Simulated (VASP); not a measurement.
# W8C8N (a cell with a defect) in VASP: relaxation of the atoms with PBE+D3(BJ)

Aim: the relaxation of the atoms of W8C8N (a cell with a defect) with PBE+D3(BJ).

Program: VASP 6.6.1. These are calculated values, not measurements. Logs are shortened: lines on timing, memory, paths and dates and some standing lists are left out, and cuts for length are marked.

## (1) The cell of the first run

The cell holds a defect, 17 atoms: a = 5.720 Å, b = 4.953 Å, c = 5.611 Å, α = 90.00°, β = 90.00°, γ = 90.00°.

## (2) Relaxation of the atoms, PBE+D3(BJ)

INCAR reads:

```
SYSTEM = W8C8N
  PREC = Accurate
  ENCUT = 520
  EDIFF = 1E-7
  ISMEAR = -1
  SIGMA = 0.15
  LREAL = Auto
  LASPH = .True.
  NELM = 100
  ALGO = Normal
  ISIF = 2
  LWAVE = .False.
  LCHARG = .False.
  GGA = PE
  IVDW = 12
  IBRION = 2
  NSW = 45
  EDIFFG = -0.08
```

KPOINTS reads:

```
Automatic mesh
0
Gamma
  2 2 2
  0 0 0
```

POSCAR reads:

```
W8C8N
1.0
   -2.8598000000     -4.9533190000      0.0000000000
    4.2897000000     -2.4766590000      0.0000000000
    0.0000000000      0.0000000000      5.6110000000
W C N
8 8 1
Direct
    0.7500000000      0.5000000000      0.0000000000
    0.7500000000      0.5000000000      0.5000000000
    0.5000000000      0.0000000000      0.0000000000
    0.5000000000      0.0000000000      0.5000000000
    0.2500000000      0.5000000000      0.0000000000
    0.2500000000      0.5000000000      0.5000000000
    0.0000000000      0.0000000000      0.0000000000
    0.0000000000      0.0000000000      0.5000000000
    0.5000000000      0.6666667000      0.2500000000
    0.5000000000      0.6666667000      0.7500000000
    0.2500000000      0.1666667000      0.2500000000
    0.2500000000      0.1666667000      0.7500000000
    0.0000000000      0.6666667000      0.2500000000
    0.0000000000      0.6666667000      0.7500000000
    0.7500000000      0.1666667000      0.2500000000
    0.7500000000      0.1666667000      0.7500000000
    0.7451076000      0.8330569000      0.6166101000
```

Potentials or basis: VASP PAW PBE potentials, release 64 (W_sv, C, N).

On the command line:

```sh
cat potpaw_PBE.64/W_sv/POTCAR potpaw_PBE.64/C/POTCAR potpaw_PBE.64/N/POTCAR > POTCAR
mpirun -np 1 vasp_std > vasp.out
```

OUTCAR:

```text
SYSTEM = W8C8N
   PREC = Accurate
   ENCUT = 520
   EDIFF = 1E-7
   ISMEAR = -1
   LREAL = Auto
   LASPH = .True.
   NELM = 100
   ISIF = 2
   GGA = PE
   IVDW = 12
   IBRION = 2
   NSW = 45
   EDIFFG = -0.08
 IVDW          = 12

 ion  position               nearest neighbor table
   1  0.750  0.500  0.000-  15 2.17  16 2.17  13 2.17  14 2.17   9 2.17  10 2.17   2 2.81   2 2.81
                             7 2.86   3 2.86   3 2.86   7 2.86   5 2.86   5 2.86
   2  0.750  0.500  0.500-  17 1.77  16 2.17  15 2.17  14 2.17  13 2.17  10 2.17   9 2.17   1 2.81
                             1 2.81   8 2.86   4 2.86   4 2.86   8 2.86   6 2.86   6 2.86
   3  0.500  0.000  0.000-   9 2.17  10 2.17  15 2.17  16 2.17  11 2.17  12 2.17   4 2.81   4 2.81
                             1 2.86   5 2.86   1 2.86   5 2.86   7 2.86   7 2.86
   4  0.500  0.000  0.500-  17 1.75  10 2.17   9 2.17  16 2.17  15 2.17  12 2.17  11 2.17   3 2.81
                             3 2.81   2 2.86   6 2.86   2 2.86   6 2.86   8 2.86   8 2.86
   5  0.250  0.500  0.000-  11 2.17  12 2.17   9 2.17  10 2.17  13 2.17  14 2.17   6 2.81   6 2.81
                             3 2.86   7 2.86   3 2.86   7 2.86   1 2.86   1 2.86
   6  0.250  0.500  0.500-  11 2.17  12 2.17   9 2.17  10 2.17  13 2.17  14 2.17   5 2.81   5 2.81
                             4 2.86   8 2.86   4 2.86   8 2.86   2 2.86   2 2.86
   7  0.000  0.000  0.000-  13 2.17  14 2.17  11 2.17  12 2.17  15 2.17  16 2.17   8 2.81   8 2.81
                             5 2.86   1 2.86   1 2.86   5 2.86   3 2.86   3 2.86
   8  0.000  0.000  0.500-  17 1.80  14 2.17  13 2.17  12 2.17  11 2.17  16 2.17  15 2.17   7 2.81
                             7 2.81   6 2.86   2 2.86   2 2.86   6 2.86   4 2.86   4 2.86
   9  0.500  0.667  0.250-   3 2.17   4 2.17   5 2.17   6 2.17   1 2.17   2 2.17
  10  0.500  0.667  0.750-  17 1.79   4 2.17   3 2.17   6 2.17   5 2.17   2 2.17   1 2.17
  11  0.250  0.167  0.250-   5 2.17   6 2.17   7 2.17   8 2.17   3 2.17   4 2.17
  12  0.250  0.167  0.750-   5 2.17   6 2.17   7 2.17   8 2.17   3 2.17   4 2.17
  13  0.000  0.667  0.250-   7 2.17   8 2.17   1 2.17   2 2.17   5 2.17   6 2.17
  14  0.000  0.667  0.750-  17 1.83   8 2.17   7 2.17   2 2.17   1 2.17   6 2.17   5 2.17
  15  0.750  0.167  0.250-   1 2.17   2 2.17   3 2.17   4 2.17   7 2.17   8 2.17
  16  0.750  0.167  0.750-  17 1.81   2 2.17   1 2.17   4 2.17   3 2.17   8 2.17   7 2.17
  17  0.745  0.833  0.617-   4 1.75   2 1.77  10 1.79   8 1.80  16 1.81  14 1.83

  LATTYP: Found a simple orthorhombic cell.
 ALAT       =     4.9533186746
 B/A-ratio  =     1.1327758960
 C/A-ratio  =     1.1547006084

  Lattice vectors:

 A1 = (   4.2897000000,  -2.4766590000,   0.0000000000)
 A2 = (   0.0000000000,   0.0000000000,   5.6110000000)
 A3 = (  -2.8598000000,  -4.9533190000,   0.0000000000)

Analysis of symmetry for initial positions (statically):
=====================================================================
 Subroutine PRICEL returns:
 Original cell was already a primitive cell.

 Routine SETGRP: Setting up the symmetry group for a
 simple orthorhombic supercell.

 Subroutine GETGRP returns: Found  1 space group operations
 (whereof  1 operations were pure point group operations)
 out of a pool of  8 trial point group operations.

The static configuration has the point symmetry C_1 .
[... 133 lines left out ...]
   ISYM   =      2    0-nonsym 1-usesym 2-fastsym
   POTIM  = 0.5000    time-step for ionic-motion
   TEBEG  =    0.0;   TEEND  =   0.0 temperature during run
   PSTRESS=    0.0 pullay stress
   NELECT =     149.0000    total number of electrons
   NUPDOWN=      -1.0000    fix difference up-down
   EMIN   =  10.00;   EMAX   =-10.00  energy-range for DOS
   EFERMI =   0.00;   METHOD = LEGACY
   ISMEAR =    -1;   SIGMA  =   0.15  broadening in eV -4-tet -1-fermi 0-gaus
   EFERMI_NEDOS =   21; number of points for ismear=-14 and -15
   IALGO  =     38    algorithm
   IMIX   =      4    mixing-type and parameters
     AMIX     =   0.40;   BMIX     =  1.00
     AMIX_MAG =   1.60;   BMIX_MAG =  1.00
  volume/ion in A,a.u.               =       9.35        63.10
  Fermi-wavevector in a.u.,A,eV,Ry     =   1.602149  3.027622 34.924534  2.566881
  Thomas-Fermi vector in A             =   2.699015
   LORBIT       =      0    0 simple, 1 ext, 2 COOP (PROOUT), +10 PAW based schemes
   GGA     = PE    functional components
   LHFCALC =     F    Hartree Fock is set to
   AEXX    =    0.0000 exact exchange contribution
   IVDW    =    12    specifies the selected vdW correction
   LEPSILON=     F    determine dielectric tensor
   LRPA    =     F    only Hartree local field effects (RPA)
 conjugate gradient relaxation of ions
 non-spin polarized calculation
  energy-cutoff  :      520.00
  volume of cell :      158.97
 maximum number of plane-waves:      4320
 NGX is ok and might be reduce to    48
   NGX = 21   NGY = 19   NGZ = 21

--------------------------------------- Ionic step        1  -------------------------------------------

 number of electron     148.9999976 magnetization

 Free energy of the ion-electron system (eV)
  ---------------------------------------------------
  ext. energy  EPLUGINS =         0.00000000
  ---------------------------------------------------
  free energy    TOTEN  =      -175.97441732 eV

  energy without entropy =     -175.59440882  energy(sigma->0) =     -175.78441307

------------------------ aborting loop because EDIFF is reached ----------------------------------------

 Edisp (eV)   -8.19352

 E8    (eV) :    -3.7119
[... 150 lines left out ...]
  FREE ENERGIE OF THE ION-ELECTRON SYSTEM (eV)
  ---------------------------------------------------
  free  energy   TOTEN  =      -186.1244556203 eV

  energy  without entropy=     -185.6943610268  energy(sigma->0) =     -185.90940832

[... ionic steps 4 to 17 ...]

--------------------------------------- Ionic step       18  -------------------------------------------

 number of electron     149.0000014 magnetization

------------------------ aborting loop because EDIFF is reached ----------------------------------------
[... 105 lines left out ...]
--------------------------------------- Ionic step       20  -------------------------------------------

 number of electron     149.0000014 magnetization

 Free energy of the ion-electron system (eV)
  ---------------------------------------------------
  ext. energy  EPLUGINS =         0.00000000
  ---------------------------------------------------
  free energy    TOTEN  =      -179.39070413 eV

  energy without entropy =     -179.05914886  energy(sigma->0) =     -179.22492649

 E-fermi :  12.5739     XC(G=0): -14.2230

 val. band max:       12.4569064352   @ k =   0.5000  -0.0000   0.0000
 cond. band min:      12.5904464667   @ k =   0.5000  -0.0000   0.0000
 fundamental gap:      0.1335400315
 Fermi energy:        12.5739196568

 k-point     1 :       0.0000    0.0000    0.0000
  band No.  band energies     occupation
      1     -61.8615      2.00000
      2     -61.7913      2.00000
      3     -61.7596      2.00000
      4     -61.7373      2.00000
      5     -61.5917      2.00000
      6     -61.5486      2.00000
[... 701 lines left out ...]
     85      16.2164      0.00000
     86      16.5499      0.00000
 [bands above 86 left out]

------------------------ aborting loop because EDIFF is reached ----------------------------------------

 Edisp (eV)   -8.19812

 E8    (eV) :    -3.7147
[... 40 lines left out ...]
  FREE ENERGIE OF THE ION-ELECTRON SYSTEM (eV)
  ---------------------------------------------------
  free  energy   TOTEN  =      -187.5888264804 eV

  energy  without entropy=     -187.2572712133  energy(sigma->0) =     -187.42304885

 reached required accuracy - stopping structural energy minimisation
```

OSZICAR:

```text
N       E                     dE             d eps       ncg     rms          rms(c)
DAV:   1     0.203032868587E+04    0.20303E+04   -0.79806E+04  1424   0.194E+03
DAV:   2     0.142289923982E+02   -0.20161E+04   -0.19552E+04  1424   0.629E+02
DAV:   3    -0.192560148920E+03   -0.20679E+03   -0.19807E+03  1648   0.177E+02
[... 219 lines left out ...]
DAV:   2    -0.179390707318E+03   -0.83423E-04   -0.98107E-04  1570   0.127E-01    0.307E-02
DAV:   3    -0.179390704663E+03    0.26544E-05   -0.24396E-05  1775   0.255E-02    0.165E-02
DAV:   4    -0.179390704257E+03    0.40618E-06   -0.67270E-06  1704   0.120E-02    0.367E-03
DAV:   5    -0.179390704158E+03    0.99513E-07   -0.13213E-06  1640   0.630E-03    0.186E-03
DAV:   6    -0.179390704126E+03    0.32112E-07   -0.29540E-07  1304   0.240E-03
  20 F= -.18758883E+03 E0= -.18742305E+03  d E =-.469909E-03
```

Wall time 48 min (1 thread of Intel Xeon Platinum 8259CL at 2.50GHz (Skylake/Cascade Lake), shared host); peak memory 0.34 GiB.

Results:

```
Free energy                  : -187.5888 eV
Energy gained by relaxing    : 201.2 meV/atom
Ionic steps                  : 20
Pressure after relaxing      : 46.6 GPa
Largest force after relaxing : 0.068 eV/Å
Band gap on the k mesh       : zero (an odd number of electrons rules out a gap without spin polarisation)
Dispersion energy per atom   : -0.482 eV
```

Forces in eV/Å, atoms in the order of the input:
```
W    0.008 -0.001 -0.035
W   -0.041  0.030  0.011
W   -0.001  0.006 -0.013
W   -0.010 -0.013  0.011
W   -0.011  0.012 -0.022
W    0.012  0.001  0.010
W   -0.005 -0.006 -0.015
W    0.007  0.020  0.014
C   -0.015 -0.020  0.007
C    0.008  0.017 -0.008
C    0.007 -0.010  0.024
C   -0.021  0.008 -0.026
C    0.017  0.024  0.009
C   -0.006 -0.010 -0.007
C   -0.012 -0.002  0.019
C    0.012 -0.010  0.005
N    0.049 -0.045  0.015
```

Step by step:
| step | energy change (eV) | largest force (eV/Å) | pressure (GPa) |
| --- | --- | --- | --- |
| 1 | 0.0000 | 9.3745 | 47.62 |
| 2 | 5.8848 | 23.6104 | 62.24 |
| 3 | -1.9565 | 3.5312 | 42.37 |
| 4 | -1.9596 | 3.4722 | 42.37 |
| 5 | -2.6349 | 3.0027 | 44.98 |
| 6 | -2.6429 | 2.9408 | 45.38 |
| 7 | -2.8784 | 3.8348 | 47.78 |
| 8 | -2.9276 | 2.3596 | 47.00 |
| 9 | -3.2068 | 1.3531 | 47.26 |
| 10 | -3.2104 | 1.3763 | 47.31 |
| 11 | -3.3479 | 1.3446 | 46.81 |
| 12 | -3.3482 | 1.2608 | 46.83 |
| 13 | -3.4009 | 0.9026 | 46.63 |
| 14 | -3.4049 | 0.4856 | 46.64 |
| 15 | -3.4183 | 0.1669 | 46.56 |
| 16 | -3.4183 | 0.1524 | 46.56 |
| 17 | -3.4204 | 0.1219 | 46.58 |
| 18 | -3.4204 | 0.1115 | 46.58 |
| 19 | -3.4208 | 0.1218 | 46.58 |
| 20 | -3.4209 | 0.0683 | 46.57 |

Final structure:
```
CELL_PARAMETERS angstrom
-2.85980 -4.95332 0.00000
4.28970 -2.47666 0.00000
0.00000 0.00000 5.61100
ATOMIC_POSITIONS crystal
W 0.74977 0.50599 0.00703
W 0.74983 0.46065 0.50690
W 0.50115 0.99905 0.00690
W 0.47882 0.01731 0.50687
W 0.24979 0.49946 0.00693
W 0.24981 0.50944 0.50689
W 0.99819 0.99902 0.00692
W 0.02048 0.01719 0.50685
C 0.49235 0.66275 0.24950
C 0.49269 0.66270 0.76425
C 0.24962 0.17494 0.24976
C 0.24961 0.17528 0.76399
C 0.00723 0.66264 0.24949
C 0.00694 0.66266 0.76429
C 0.74959 0.16700 0.24489
C 0.74966 0.16670 0.76883
N 0.74958 0.82361 0.50633
```

Caveat: the k points lie up to 0.63 Å⁻¹ apart, too coarse for converged energies and pressures of a metal; spin-orbit coupling is left out, which moves the levels of the heavy elements; an odd number of electrons without spin polarisation forces a metal; a magnetic or distorted state may lie lower; the relaxation stopped at a loose force limit of 0.08 eV/Å, so its end isn't a converged minimum.

The gap in the log of VASP goes by the Fermi energy; the results here count the filled bands.